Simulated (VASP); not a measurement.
# Mn (P6_3/mmc) in VASP: further runs

The runs below take Mn through single point, relaxation of cell and atoms, with PBEsol.

Program: VASP 6.6.1. These are calculated values, not measurements. Logs are shortened: lines on timing, memory, paths and dates and some standing lists are left out, and cuts for length are marked.

### Step 1. The cell of the first run

It takes space group P6_3/mmc (No. 194, hexagonal). The conventional cell has a = 2.450 Å, b = 2.450 Å, c = 3.969 Å, α = 90.00°, β = 90.00°, γ = 120.00°. Within 3.2 Å of Mn (site symmetry -6m2) lie 12 Mn at 2.44 to 2.45 Å.

This isn't the form of Mn at room conditions, which is a 58-atom cubic cell.

### Step 2. Single point, PBEsol

INCAR reads:

```
PREC = Accurate ; ENCUT = 500
EDIFF = 1E-6 ; ISMEAR = 0
SIGMA = 0.1 ; LREAL = False
LASPH = True ; NELM = 120
ALGO = Normal ; ISIF = 2
LWAVE = False ; LCHARG = False
GGA = PS ; NBANDS = 20
GGA_COMPAT = False
```

KPOINTS reads:

```
regular mesh
0
Gamma
  9 9 4
```

POSCAR reads:

```
Mn
1.0
    2.4503521347      0.0000000000      0.0000000000
   -1.2251760673      2.1220671969      0.0000000000
    0.0000000000      0.0000000000      3.9689857216
Mn
2
Direct
    0.6666666667      0.3333333333      0.7500000000
    0.3333333333      0.6666666667      0.2500000000
```

Potentials or basis: VASP PAW PBE potentials, release 64 (Mn_pv).

On the command line:

```
$ cat potpaw_PBE.64/Mn_pv/POTCAR > POTCAR
$ mpirun -np 1 vasp_std > vasp.out
```

OUTCAR:

```text
PREC = Accurate
   ENCUT = 500
   EDIFF = 1E-6
   ISMEAR = 0
   LREAL = False
   LASPH = True
   NELM = 120
   ISIF = 2
   GGA = PS

 ion  position               nearest neighbor table
   1  0.667  0.333  0.750-   2 2.44   2 2.44   2 2.44   2 2.44   2 2.44   2 2.44
   2  0.333  0.667  0.250-   1 2.44   1 2.44   1 2.44   1 2.44   1 2.44   1 2.44

  LATTYP: Found a hexagonal cell.
 ALAT       =     2.4503521347
 C/A-ratio  =     1.6197613663

  Lattice vectors:

 A1 = (   2.4503521347,   0.0000000000,   0.0000000000)
 A2 = (  -1.2251760673,   2.1220671969,   0.0000000000)
 A3 = (   0.0000000000,   0.0000000000,   3.9689857216)

Analysis of symmetry for initial positions (statically):
=====================================================================
 Subroutine PRICEL returns:
 Original cell was already a primitive cell.

 Routine SETGRP: Setting up the symmetry group for a
 hexagonal supercell.

 Subroutine GETGRP returns: Found 24 space group operations
 (whereof 12 operations were pure point group operations)
 out of a pool of 24 trial point group operations.

The static configuration has the point symmetry D_3d.
 The point group associated with its full space group is D_6h.

Analysis of symmetry for dynamics (positions and initial velocities):
=====================================================================
 Subroutine PRICEL returns:
 Original cell was already a primitive cell.

 Routine SETGRP: Setting up the symmetry group for a
 hexagonal supercell.

 Subroutine GETGRP returns: Found 24 space group operations
 (whereof 12 operations were pure point group operations)
 out of a pool of 24 trial point group operations.

The dynamic configuration has the point symmetry D_3d.
 The point group associated with its full space group is D_6h.

 Subroutine INISYM returns: Found 24 space group operations
 (whereof 12 operations are pure point group operations),
 and found     1 'primitive' translations

----------------------------------------------------------------------------------------

                                     Primitive cell

  volume of cell :      20.6380

  direct lattice vectors                    reciprocal lattice vectors
     2.450352135  0.000000000  0.000000000     0.408104609  0.235619306  0.000000000
    -1.225176067  2.122067197  0.000000000     0.000000000  0.471238612  0.000000000
     0.000000000  0.000000000  3.968985722     0.000000000  0.000000000  0.251953539

  length of vectors
     2.450352135  2.450352135  3.968985722     0.471238612  0.471238612  0.251953539

  position of ions in fractional coordinates (direct lattice)
     0.666666667  0.333333333  0.750000000
     0.333333333  0.666666667  0.250000000

  ion indices of the primitive-cell ions
   primitive index   ion index
                 1           1
                 2           2

----------------------------------------------------------------------------------------

 KPOINTS: regular mesh

Automatic generation of k-mesh.
 Grid dimensions read from file:
 generate k-points for:    9    9    4

 Generating k-lattice:

  Cartesian coordinates                     Fractional coordinates (reciprocal lattice)
     0.045344957  0.026179923  0.000000000     0.111111111  0.000000000  0.000000000
     0.000000000  0.052359846  0.000000000     0.000000000  0.111111111  0.000000000
     0.000000000  0.000000000  0.062988385     0.000000000  0.000000000  0.250000000

  Length of vectors
     0.052359846  0.052359846  0.062988385

  Shift w.r.t. Gamma in fractional coordinates (k-lattice)
     0.000000000  0.000000000  0.000000000

 Subroutine IBZKPT returns following result:
 ===========================================

 Found     36 irreducible k-points:

 Following reciprocal coordinates:
            Coordinates               Weight
  0.000000  0.000000  0.000000      1.000000
  0.111111 -0.000000  0.000000      6.000000
  0.222222 -0.000000  0.000000      6.000000
  0.333333  0.000000  0.000000      6.000000
  0.444444 -0.000000  0.000000      6.000000
  0.111111  0.111111  0.000000      6.000000
[... 16 lines left out ...]
  0.333333  0.222222  0.250000     24.000000
  0.333333  0.333333  0.250000      4.000000
 [... further k-points ...]
   k-points           NKPTS =     36   k-points in BZ     NKDIM =     36   number of bands    NBANDS=     20
   number of dos      NEDOS =    301   number of ions     NIONS =      2
   total plane-waves  NPLWV =   9720
   dimension x,y,z NGX =    18 NGY =   18 NGZ =   30
   dimension x,y,z NGXF=    36 NGYF=   36 NGZF=   60
   ions per type =               2
   NGX,Y,Z   is equivalent  to a cutoff of  12.21, 12.21, 12.57 a.u.
   NGXF,Y,Z  is equivalent  to a cutoff of  24.42, 24.42, 25.13 a.u.
 SYSTEM =  unknown system
   PREC   = accura    normal or accurate (medium, high low for compatibility)
   ISTART =      0    job   : 0-new  1-cont  2-samecut
   ICHARG =      2    charge: 1-file 2-atom 10-const
   ISPIN  =      1    spin polarized calculation?
   LNONCOLLINEAR =      F non collinear calculations
   LSORBIT =      F    spin-orbit coupling
   LASPH  =      T    aspherical Exc in radial PAW
   ENCUT  =  500.0 eV  36.75 Ry    6.06 a.u.   4.47  4.47  7.24*2*pi/ulx,y,z
   NELM   =    120;   NELMIN=  2; NELMDL= -5     # of ELM steps
   EDIFF  = 0.1E-05   stopping-criterion for ELM
   LREAL  =      F    real-space projection
   EDIFFG = 0.1E-04   stopping-criterion for IOM
   NSW    =      0    number of steps for IOM
   IBRION =     -1    ionic relax: 0-MD 1-quasi-New 2-CG
   NFREE  =      0    steps in history (QN), initial steepest desc. (CG)
   ISIF   =      2    stress and relaxation
   ISYM   =      2    0-nonsym 1-usesym 2-fastsym
   POTIM  = 0.5000    time-step for ionic-motion
   TEBEG  =    0.0;   TEEND  =   0.0 temperature during run
   PSTRESS=    0.0 pullay stress
   NELECT =      26.0000    total number of electrons
   NUPDOWN=      -1.0000    fix difference up-down
   EMIN   =  10.00;   EMAX   =-10.00  energy-range for DOS
   EFERMI =   0.00;   METHOD = LEGACY
   ISMEAR =     0;   SIGMA  =   0.10  broadening in eV -4-tet -1-fermi 0-gaus
   EFERMI_NEDOS =   21; number of points for ismear=-14 and -15
   IALGO  =     38    algorithm
   IMIX   =      4    mixing-type and parameters
     AMIX     =   0.40;   BMIX     =  1.00
     AMIX_MAG =   1.60;   BMIX_MAG =  1.00
  volume/ion in A,a.u.               =      10.32        69.64
  Fermi-wavevector in a.u.,A,eV,Ry     =   1.768114  3.341251 42.534895  3.126227
  Thomas-Fermi vector in A             =   2.835365
   LORBIT       =      0    0 simple, 1 ext, 2 COOP (PROOUT), +10 PAW based schemes
   GGA     = PS    functional components
   LHFCALC =     F    Hartree Fock is set to
   AEXX    =    0.0000 exact exchange contribution
   IVDW    =     0    specifies the selected vdW correction
   LEPSILON=     F    determine dielectric tensor
   LRPA    =     F    only Hartree local field effects (RPA)
 non-spin polarized calculation
 Gauss-broadening in eV      SIGMA  =   0.10
  energy-cutoff  :      500.00
  volume of cell :       20.64
 maximum number of plane-waves:       543
 NGX is ok and might be reduce to    18
   NGX =  9   NGY =  9   NGZ = 15

 number of electron      26.0000022 magnetization

 Free energy of the ion-electron system (eV)
  ---------------------------------------------------
  ext. energy  EPLUGINS =         0.00000000
  ---------------------------------------------------
  free energy    TOTEN  =       -19.41609519 eV

  energy without entropy =      -19.40262163  energy(sigma->0) =      -19.40935841

 E-fermi :  10.7625     XC(G=0): -14.4388

 val. band max:       10.7445003974   @ k =   0.2222   0.1111   0.5000
 cond. band min:      10.7648485415   @ k =   0.1111  -0.0000   0.0000
 fundamental gap:      0.0203481441
 Fermi energy:        10.7624606877

 k-point     1 :       0.0000    0.0000    0.0000
  band No.  band energies     occupation
      1     -37.4236      2.00000
      2     -36.6618      2.00000
      3     -36.6618      2.00000
      4     -36.5430      2.00000
      5     -36.5430      2.00000
      6     -36.5314      2.00000
[... 12 lines left out ...]
     19      20.5121      0.00000
     20      31.8327      0.00000

 k-point     2 :       0.1111   -0.0000    0.0000
  band No.  band energies     occupation
      1     -37.3885      2.00000
      2     -36.7383      2.00000
      3     -36.6861      2.00000
      4     -36.6221      2.00000
      5     -36.5543      2.00000
      6     -36.5448      2.00000
[... 12 lines left out ...]
     19      20.5081      0.00000
     20      30.8490      0.00000

 k-point     3 :       0.2222   -0.0000    0.0000
  band No.  band energies     occupation
      1     -37.2923      2.00000
      2     -36.9340      2.00000
      3     -36.8160      2.00000
      4     -36.7450      2.00000
      5     -36.5854      2.00000
      6     -36.5852      2.00000
[... 12 lines left out ...]
     19      20.5318      0.00000
     20      26.9352      0.00000

 k-point     4 :       0.3333    0.0000    0.0000
  band No.  band energies     occupation
      1     -37.1617      2.00000
      2     -37.1585      2.00000
      3     -37.0266      2.00000
      4     -36.8091      2.00000
      5     -36.6525      2.00000
      6     -36.6227      2.00000
[... 12 lines left out ...]
     19      20.2141      0.00000
     20      23.3069      0.00000

 k-point     5 :       0.4444   -0.0000    0.0000
  band No.  band energies     occupation
      1     -37.3054      2.00000
      2     -37.1596      2.00000
      3     -37.0468      2.00000
      4     -36.8497      2.00000
      5     -36.7258      2.00000
      6     -36.6480      2.00000
[... 12 lines left out ...]
     19      22.0646      0.00000
     20      23.1539      0.00000
[... 353 lines left out ...]
      6     -36.6887      2.00000
[... 12 lines left out ...]
     19      21.9892      0.00000
     20      22.1155      0.00000

 k-point    22 :       0.2222    0.2222    0.2500
  band No.  band energies     occupation
      1     -37.2298      2.00000
      2     -37.1717      2.00000
      3     -36.9114      2.00000
      4     -36.9015      2.00000
      5     -36.7622      2.00000
      6     -36.6641      2.00000
[... 12 lines left out ...]
     19      23.4874      0.00000
     20      24.1544      0.00000

 k-point    23 :       0.3333    0.2222    0.2500
  band No.  band energies     occupation
      1     -37.2649      2.00000
      2     -37.1964      2.00000
      3     -37.0184      2.00000
      4     -36.8834      2.00000
      5     -36.8066      2.00000
      6     -36.7052      2.00000
[... 12 lines left out ...]
     19      21.3094      0.00000
     20      22.9216      0.00000

 k-point    24 :       0.3333    0.3333    0.2500
  band No.  band energies     occupation
      1     -37.1678      2.00000
      2     -37.1678      2.00000
      3     -37.1494      2.00000
      4     -36.9558      2.00000
      5     -36.7588      2.00000
      6     -36.7588      2.00000
[... 12 lines left out ...]
     19      18.7902      0.00000
     20      23.0778      0.00000

 [... further k-points ...]

------------------------ aborting loop because EDIFF is reached ----------------------------------------

  FORCE on cell =-STRESS in cart. coord.  units (eV):
  Direction    XX          YY          ZZ          XY          YZ          ZX
  --------------------------------------------------------------------------------------
  -------------------------------------------------------------------------------------
  Total        0.0177368      0.0177368     -0.0012305      0.0000000      0.0000000     -0.0000000
  in kB        1.3769555      1.3769555     -0.0955263      0.0000000      0.0000000     -0.0000000
  external PRESSURE =       0.8861282 kB  Pullay stress =       0.0000000 kB

 VOLUME and BASIS-vectors are now :
 -----------------------------------------------------------------------------
  energy-cutoff  :      500.00
  volume of cell :       20.64
      direct lattice vectors                 reciprocal lattice vectors
     2.450352135  0.000000000  0.000000000     0.408104609  0.235619306  0.000000000
    -1.225176067  2.122067197  0.000000000     0.000000000  0.471238612  0.000000000
     0.000000000  0.000000000  3.968985722     0.000000000  0.000000000  0.251953539

 POSITION                                       TOTAL-FORCE (eV/Angst)
 -----------------------------------------------------------------------------------
      1.22518      0.70736      2.97674         0.000000     -0.000000      0.000000
     -0.00000      1.41471      0.99225        -0.000000      0.000000      0.000000
 -----------------------------------------------------------------------------------
    total drift:                               -0.000000      0.000000     -0.000000

  FREE ENERGIE OF THE ION-ELECTRON SYSTEM (eV)
  ---------------------------------------------------
  free  energy   TOTEN  =       -19.4160951890 eV

  energy  without entropy=      -19.4026216344  energy(sigma->0) =      -19.40935841
```

It took 7.9 s on 1 thread of Intel Xeon Platinum 8488C (Sapphire Rapids), shared host; peak memory 0.13 GiB.

Results:

* Free energy: -19.4161 eV
* Pressure: 0.1 GPa
* Band gap on the k mesh: zero (bands 13 and 14 overlap by 1.93 eV)

Stress tensor (GPa, compression positive):
```
 0.14  0.00  0.00
 0.00  0.14  0.00
 0.00  0.00 -0.01
```

Levels at points of the mesh, in eV from the Fermi level:
```tsv
k point	band 11	band 12	band 13	band 14	band 15	band 16
(0.00, 0.00, 0.00)	-1.00	-0.50	-0.50	0.06	0.06	0.80
(0.00, 0.00, 0.50)	-1.08	-1.08	-1.08	-1.08	1.27	1.27
```

Caveat: the k points lie up to 0.40 Å⁻¹ apart, too coarse for converged energies and pressures of a metal; the PAW data sets were made with another functional, which shifts forces and pressure a little; the run has no spin polarisation.

### Step 3. Relaxation of cell and atoms, PBEsol

This run uses another cell than the first one, of 10.75 Å³/atom.

INCAR reads:

```
SYSTEM = Mn
ALGO = Normal
EDIFF = 1E-7
EDIFFG = -0.04
ENCUT = 500
GGA = PS
GGA_COMPAT = .FALSE.
IBRION = 2
ISIF = 3
ISMEAR = 0
LASPH = .TRUE.
LCHARG = .FALSE.
LREAL = .FALSE.
LWAVE = .FALSE.
NELM = 120
NELMIN = 4
NSW = 90
PREC = Accurate
SIGMA = 0.1
```

KPOINTS reads:

```
k-points
0
G
  9 9 4
  0 0 0
```

POSCAR reads:

```
Mn
1.0
    2.4836457705      0.0000000000      0.0000000000
   -1.2418228852      2.1509003313      0.0000000000
    0.0000000000      0.0000000000      4.0261950000
Mn
2
Direct
    0.6666666700      0.3333333300      0.7500000000
    0.3333333300      0.6666666700      0.2500000000
```

Potentials or basis: VASP PAW PBE potentials, release 64 (Mn_pv).

On the command line:

```
$ cat potpaw_PBE.64/Mn_pv/POTCAR > POTCAR
$ mpirun -np 1 vasp_std > vasp.out
```

Wall time 28 s (1 thread of Intel Xeon Platinum 8488C (Sapphire Rapids), shared host); peak memory 0.13 GiB.

The run converged. Its results:

```yaml
Free_energy: -19.4168 eV
Relaxed_volume: 10.34 Å³/atom
Relaxed_cell: a = 2.451 Å, b = 2.451 Å, c = 3.972 Å, α = 90.00°, β = 90.00°, γ = 120.00°
Space_group_after_relaxing_to_0.1_Å: P6_3/mmc (No. 194)
Energy_gained_by_relaxing: 16.1 meV/atom
Ionic_steps: 3
Pressure_after_relaxing: -0.3 GPa
Band_gap_on_the_k_mesh: zero (bands 13 and 14 overlap by 1.92 eV)
```

Stress tensor (GPa, compression positive):
```
-0.21  0.00  0.00
 0.00 -0.21  0.00
 0.00  0.00 -0.47
```

Step by step:
| step | energy change (eV) | largest force (eV/Å) | pressure (GPa) | volume (Å³) |
| --- | --- | --- | --- | --- |
| 1 | 0.0000 | 0.0000 | -11.65 | 21.51 |
| 2 | 0.0871 | 0.0000 | 27.50 | 19.16 |
| 3 | -0.0323 | 0.0000 | -0.30 | 20.67 |

Final structure:
```cif
data_structure
_symmetry_space_group_name_H-M 'P 1'
_symmetry_Int_Tables_number 1
_cell_length_a 2.4514
_cell_length_b 2.4514
_cell_length_c 3.9719
_cell_angle_alpha 90.000
_cell_angle_beta 90.000
_cell_angle_gamma 120.000
_cell_volume 20.67
loop_
_atom_site_label
_atom_site_type_symbol
_atom_site_fract_x
_atom_site_fract_y
_atom_site_fract_z
_atom_site_occupancy
Mn1 Mn 0.66667 0.33333 0.75000 1
Mn2 Mn 0.33333 0.66667 0.25000 1
```

Levels at points of the mesh, in eV from the Fermi level:
```tsv
k point	band 9	band 10	band 11	band 12	band 13	band 14	band 15	band 16	band 17
(0.00, 0.00, 0.00)	-1.02	-1.00	-1.00	-0.50	-0.50	0.06	0.06	0.79	1.71
(0.00, 0.00, 0.50)	-1.61	-1.61	-1.08	-1.08	-1.08	-1.08	1.26	1.26	1.26
```

Caveat: the k points lie up to 0.40 Å⁻¹ apart in the final cell, too coarse for converged energies and pressures of a metal; the PAW data sets were made with another functional, which shifts forces and pressure a little; the run has no spin polarisation. Spin polarisation is off, so any magnetic state and its effect on volume and gap are missing.

### Step 4. Single point, PBEsol, collinear spin, ferromagnetic start

This run uses another cell than the first one, of 10.75 Å³/atom.

INCAR reads:

```
PREC = Accurate ; ENCUT = 500
EDIFF = 1E-6 ; ISMEAR = 0
SIGMA = 0.1 ; LREAL = False
LASPH = True ; NELM = 200
ALGO = Normal ; ISIF = 2
LWAVE = False ; LCHARG = False
ISPIN = 2 ; MAGMOM = 4 4
LORBIT = 11 ; LMAXMIX = 4
GGA = PS ; NBANDS = 24
GGA_COMPAT = False
```

KPOINTS reads:

```
Automatic mesh
0
Gamma
  9 9 4
```

POSCAR is that of step 3.

On the command line:

```
$ cat potpaw_PBE.64/Mn_pv/POTCAR > POTCAR
$ mpirun -np 1 vasp_std > vasp.out
```

Run time: 28 s. Hardware: 1 thread of Intel Xeon Platinum 8488C (Sapphire Rapids), shared host; peak memory 0.15 GiB.

Results (log left out):

```yaml
Free_energy: -19.3845 eV
Pressure: -11.6 GPa
Band_gap_on_the_k_mesh: zero (filled and empty bands overlap)
Net_moment: 0.00 μB per cell
Valence_electrons_inside_the_program's_atomic_spheres: Mn 11.99
```

Stress tensor (GPa, compression positive):
```
-11.50   0.00   0.00
  0.00 -11.50   0.00
  0.00   0.00 -11.94
```

Levels at points of the mesh, in eV from the Fermi level:
Spin up:
```
           k point  band 11  band 12  band 13  band 14  band 15  band 16
(0.00, 0.00, 0.00)    -0.94    -0.47    -0.47     0.06     0.06     0.72
(0.00, 0.00, 0.50)    -1.02    -1.02    -1.02    -1.02     1.19     1.19
```
Spin down:
```
           k point  band 9  band 10  band 11  band 12  band 13  band 14  band 15  band 16  band 17  band 18
(0.00, 0.00, 0.00)   -0.97    -0.94    -0.94    -0.47    -0.47     0.06     0.06     0.72     1.61     1.61
(0.00, 0.00, 0.50)   -1.53    -1.53    -1.02    -1.02    -1.02    -1.02     1.19     1.19     1.19     1.19
```

Caveat: the k points lie up to 0.39 Å⁻¹ apart, too coarse for converged energies and pressures of a metal; the PAW data sets were made with another functional, which shifts forces and pressure a little.
